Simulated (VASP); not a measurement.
# V in VASP: further runs, part 2 of 2

VASP 6.6.1. The steps go on from the part before.

### Step 4. Single point, PBE, collinear spin, ferromagnetic start

Input file INCAR:

```
ALGO = Normal
EDIFF = 1E-6
ENCUT = 520
GGA = PE
ISIF = 2
ISMEAR = -5
ISPIN = 2
LASPH = T
LCHARG = F
LMAXMIX = 4
LORBIT = 11
LREAL = F
LWAVE = F
MAGMOM = 1.5
NBANDS = 16
NELM = 150
PREC = Accurate
SIGMA = 0.1
```

Input file KPOINTS:

```
k-points
0
Gamma
  16 16 16
```

Input file POSCAR:

```
V
1.0
   -1.4988666745      1.4988666745      1.4988666745
    1.4988666745     -1.4988666745      1.4988666745
    1.4988666745      1.4988666745     -1.4988666745
V
1
Direct
    0.0000000000      0.0000000000      0.0000000000
```

Potentials or basis: VASP PAW PBE potentials, release 64 (V_sv).

On the command line:

```
> cat potpaw_PBE.64/V_sv/POTCAR > POTCAR
> mpirun -np 1 vasp_std > vasp.out
```

OUTCAR:

```text
EDIFF = 1E-6
   ENCUT = 520
   GGA = PE
   ISIF = 2
   ISMEAR = -5
   ISPIN = 2
   LASPH = T
   LORBIT = 11
   LREAL = F
   NELM = 150
   PREC = Accurate

 ion  position               nearest neighbor table
   1  0.000  0.000  0.000-

  LATTYP: Found a body centered cubic cell.
 ALAT       =     2.9977333490

  Lattice vectors:

 A1 = (  -1.4988666745,   1.4988666745,   1.4988666745)
 A2 = (   1.4988666745,  -1.4988666745,   1.4988666745)
[... 1121 lines left out ...]
  --------------------------------------------------------------------------------------
  -------------------------------------------------------------------------------------
  Total        0.0031079      0.0031079      0.0031079      0.0000000     -0.0000000      0.0000000
  in kB        0.3696820      0.3696820      0.3696820      0.0000000     -0.0000000      0.0000000
  external PRESSURE =       0.3696820 kB  Pullay stress =       0.0000000 kB

 VOLUME and BASIS-vectors are now :
 -----------------------------------------------------------------------------
  energy-cutoff  :      520.00
  volume of cell :       13.47
      direct lattice vectors                 reciprocal lattice vectors
    -1.498866675  1.498866675  1.498866675     0.000000000  0.333585374  0.333585374
     1.498866675 -1.498866675  1.498866675     0.333585374  0.000000000  0.333585374
     1.498866675  1.498866675 -1.498866675     0.333585374  0.333585374  0.000000000

 POSITION                                       TOTAL-FORCE (eV/Angst)
 -----------------------------------------------------------------------------------
      0.00000      0.00000      0.00000         0.000000      0.000000     -0.000000
 -----------------------------------------------------------------------------------
    total drift:                                0.000000     -0.000000      0.000000

  FREE ENERGIE OF THE ION-ELECTRON SYSTEM (eV)
  ---------------------------------------------------
  free  energy   TOTEN  =        -8.9918142258 eV

  energy  without entropy=       -8.9918142258  energy(sigma->0) =       -8.99181423

 total charge

# of ion       s       p       d       tot
------------------------------------------
    1        2.341   6.222   3.087  11.651

 magnetization (x)

# of ion       s       p       d       tot
------------------------------------------
    1        0.000   0.000   0.000   0.000
```

stdout:

```text
POSCAR found type information on POSCAR V
 POSCAR found :  1 types and       1 ions
 scaLAPACK will be used
 LDA part: xc-table for (Slater+PW92), standard interpolation
 POSCAR, INCAR and KPOINTS ok, starting setup
 FFT: planning ... GRIDC
 FFT: planning ... GRID_SOFT
 FFT: planning ... GRID
 WAVECAR not read
 entering main loop
 -----------------------------------------------------------------------------
|                                                                             |
|           W    W    AA    RRRRR   N    N  II  N    N   GGGG   !!!           |
|           W    W   A  A   R    R  NN   N  II  NN   N  G    G  !!!           |
|           W    W  A    A  R    R  N N  N  II  N N  N  G       !!!           |
|           W WW W  AAAAAA  RRRRR   N  N N  II  N  N N  G  GGG   !            |
|           WW  WW  A    A  R   R   N   NN  II  N   NN  G    G                |
|           W    W  A    A  R    R  N    N  II  N    N   GGGG   !!!           |
|                                                                             |
|     Tetrahedron method does not include variations of the Fermi             |
|     occupations, so forces and stress will be inaccurate. We suggest        |
|     using a different smearing scheme ISMEAR = 1 or 2 for metals in         |
|     relaxations.                                                            |
|                                                                             |
 -----------------------------------------------------------------------------
```

Run time: 42 s. Hardware: 1 thread of AMD EPYC 9R45 (Zen 5), shared host; peak memory 0.16 GiB.

What came out:

* Free energy: -8.9918 eV
* Pressure: 0.0 GPa
* Net moment: 0.00 μB per cell
* Valence electrons inside the program's atomic spheres: V 11.65

Levels at points of the mesh, in eV from the Fermi level:
Spin up:
| k point | band 2 | band 3 | band 4 | band 5 | band 6 | band 7 | band 8 | band 9 | band 10 | band 11 |
| --- | --- | --- | --- | --- | --- | --- | --- | --- | --- | --- |
| (0.00, 0.00, 0.00) | -37.02 | -37.02 | -37.02 | -6.58 | 0.42 | 0.42 | 0.42 | 2.43 | 2.43 | 20.50 |
| (0.50, 0.00, 0.00) | -37.91 | -37.30 | -37.02 | -3.16 | -1.12 | 1.65 | 2.43 | 2.79 | 4.12 | 10.18 |
| (0.50, 0.50, 0.50) | -37.63 | -37.63 | -37.63 | -2.98 | -2.98 | 3.73 | 3.73 | 3.73 | 10.21 | 10.21 |
Spin down:
| k point | band 4 | band 5 | band 6 | band 7 | band 8 | band 9 |
| --- | --- | --- | --- | --- | --- | --- |
| (0.00, 0.00, 0.00) | -37.02 | -6.58 | 0.42 | 0.42 | 0.42 | 2.43 |
| (0.50, 0.00, 0.00) | -37.02 | -3.16 | -1.12 | 1.65 | 2.43 | 2.79 |
| (0.50, 0.50, 0.50) | -37.63 | -2.98 | -2.98 | 3.73 | 3.73 | 3.73 |

Caveat: tetrahedron occupations give inexact forces and stress in metals.

### Step 5. Single point, PBE, collinear spin, ferromagnetic start (x and y stretched by -1.5 %, z held)

Input file INCAR:

```
PREC = Accurate ; ENCUT = 520
EDIFF = 1E-6 ; ISMEAR = -1
SIGMA = 0.05 ; LREAL = F
LASPH = T ; NELM = 150
ALGO = Normal ; ISIF = 2
LWAVE = F ; LCHARG = T
ISPIN = 2 ; MAGMOM = 1.5
LORBIT = 11 ; LMAXMIX = 4
GGA = PE ; LELF = T
LVHAR = T ; NBANDS = 16
```

Input file KPOINTS:

```
Automatic mesh
0
Gamma
  16 16 16
```

Input file POSCAR:

```
V
1.0
   -1.4763836744      1.4763836744      1.4988666745
    1.4763836744     -1.4763836744      1.4988666745
    1.4763836744      1.4763836744     -1.4988666745
V
1
Direct
    0.0000000000      0.0000000000      0.0000000000
```

Potentials or basis: VASP PAW PBE potentials, release 64 (V_sv).

On the command line:

```
> cat potpaw_PBE.64/V_sv/POTCAR > POTCAR
> mpirun -np 1 vasp_std > vasp.out
```

OUTCAR:

```text
PREC = Accurate
   ENCUT = 520
   EDIFF = 1E-6
   ISMEAR = -1
   LREAL = F
   LASPH = T
   NELM = 150
   ISIF = 2
   ISPIN = 2
   LORBIT = 11
   GGA = PE

 ion  position               nearest neighbor table
   1  0.000  0.000  0.000-

  LATTYP: Found a body centered tetragonal cell.
 ALAT       =     2.9527673488
 C/A-ratio  =     1.0152284264

  Lattice vectors:

 A1 = (  -1.4763836744,   1.4763836744,   1.4988666745)
 A2 = (   1.4763836744,  -1.4763836744,   1.4988666745)
 A3 = (   1.4763836744,   1.4763836744,  -1.4988666745)

Analysis of symmetry for initial positions (statically):
=====================================================================
 Subroutine PRICEL returns:
[... 1115 lines left out ...]
  Total        0.5424388      0.5424388      0.4022027      0.0000000     -0.0000000      0.0000000
  in kB       66.5027904     66.5027904     49.3098918      0.0000000     -0.0000000      0.0000000
  external PRESSURE =      60.7718242 kB  Pullay stress =       0.0000000 kB

 VOLUME and BASIS-vectors are now :
 -----------------------------------------------------------------------------
  energy-cutoff  :      520.00
  volume of cell :       13.07
      direct lattice vectors                 reciprocal lattice vectors
    -1.476383674  1.476383674  1.498866675     0.000000000  0.338665354  0.333585374
     1.476383674 -1.476383674  1.498866675     0.338665354  0.000000000  0.333585374
     1.476383674  1.476383674 -1.498866675     0.338665354  0.338665354  0.000000000

 POSITION                                       TOTAL-FORCE (eV/Angst)
 -----------------------------------------------------------------------------------
      0.00000      0.00000      0.00000         0.000000     -0.000000     -0.000000
 -----------------------------------------------------------------------------------
    total drift:                                0.000000     -0.000000     -0.000000

  FREE ENERGIE OF THE ION-ELECTRON SYSTEM (eV)
  ---------------------------------------------------
  free  energy   TOTEN  =        -8.9883194374 eV

  energy  without entropy=       -8.9725003466  energy(sigma->0) =       -8.98040989

 total charge

# of ion       s       p       d       tot
------------------------------------------
    1        2.350   6.233   3.122  11.705

 magnetization (x)

# of ion       s       p       d       tot
------------------------------------------
    1        0.000   0.000   0.001   0.001
```

OSZICAR:

```text
N       E                     dE             d eps       ncg     rms          rms(c)
DAV:   1     0.918802422188E+02    0.91880E+02   -0.64428E+03 22568   0.894E+02
DAV:   2    -0.849072711060E+01   -0.10037E+03   -0.96201E+02 24656   0.272E+02
DAV:   3    -0.999696271605E+01   -0.15062E+01   -0.15040E+01 25256   0.361E+01
DAV:   4    -0.100025690518E+02   -0.56063E-02   -0.56063E-02 26336   0.232E+00
DAV:   5    -0.100026156214E+02   -0.46570E-04   -0.46570E-04 25664   0.196E-01    0.198E+01
DAV:   6    -0.898687621873E+01    0.10157E+01   -0.14972E+00 22864   0.208E+01    0.273E+00
DAV:   7    -0.898834932473E+01   -0.14731E-02   -0.76330E-02 25416   0.269E+00    0.184E+00
DAV:   8    -0.899011466644E+01   -0.17653E-02   -0.49519E-03 23672   0.850E-01    0.901E-01
DAV:   9    -0.898797753287E+01    0.21371E-02   -0.14262E-03 25608   0.449E-01    0.200E-01
DAV:  10    -0.898828620348E+01   -0.30867E-03   -0.69893E-04 24776   0.246E-01    0.472E-02
DAV:  11    -0.898831198210E+01   -0.25779E-04   -0.54392E-05 25968   0.657E-02    0.194E-02
DAV:  12    -0.898831904524E+01   -0.70631E-05   -0.43613E-06 23416   0.215E-02    0.659E-03
DAV:  13    -0.898831943741E+01   -0.39217E-06   -0.15172E-07 13168   0.404E-03
   1 F= -.89883194E+01 E0= -.89804099E+01  d E =-.158191E-01  mag=     0.0011
```

stdout:

```text
POSCAR found type information on POSCAR V
 POSCAR found :  1 types and       1 ions
 scaLAPACK will be used
 LDA part: xc-table for (Slater+PW92), standard interpolation
 POSCAR, INCAR and KPOINTS ok, starting setup
 FFT: planning ... GRIDC
 FFT: planning ... GRID_SOFT
 FFT: planning ... GRID
 WAVECAR not read
 entering main loop
```

Run time: 77 s. Hardware: 1 thread of AMD EPYC 9R45 (Zen 5), shared host; peak memory 0.18 GiB.

What came out:

- Free energy: -8.9883 eV
- Pressure: 6.1 GPa
- Net moment: 0.00 μB per cell
- Valence electrons inside the program's atomic spheres: V 11.71

Stress tensor (GPa, compression positive):
```
6.65 0.00 0.00
0.00 6.65 0.00
0.00 0.00 4.93
```

Caveat: the cell differs from its parent crystal (x and y stretched by -1.5 %, z held).

### Step 6. Overview

| cell | smearing | gap on the mesh (eV) | pressure (GPa) | moment (μB) |
| --- | --- | --- | --- | --- |
| a = 2.596 Å, angles 109.5°, 1 atom | fermi-dirac 0.28 eV | none | 2.5 | 0.00 |
| a = 2.596 Å, angles 109.5°, 1 atom | gaussian 0.2 eV | none | 0.4 | 0.00 |
| a = 2.596 Å, angles 109.5°, 1 atom | tetrahedron | none | 0.0 | 0.00 |
| a = 2.570 Å, angles 109.9, 109.9, 108.7°, 1 atom | fermi-dirac 0.05 eV | none | 6.1 | 0.00 |

Alike in all rows: task single point; level PBE; potentials or basis VASP PAW PBE potentials, release 64 (V_sv); spin collinear, ferromagnetic start; k mesh 16 × 16 × 16; cutoff (eV) 520.

Every run on the cell as given and a fine mesh finds a metal.

Caveats: tetrahedron occupations give inexact forces and stress in metals (some runs).

Total energies depend on the potentials used, so only differences within one code and one set of settings carry meaning.
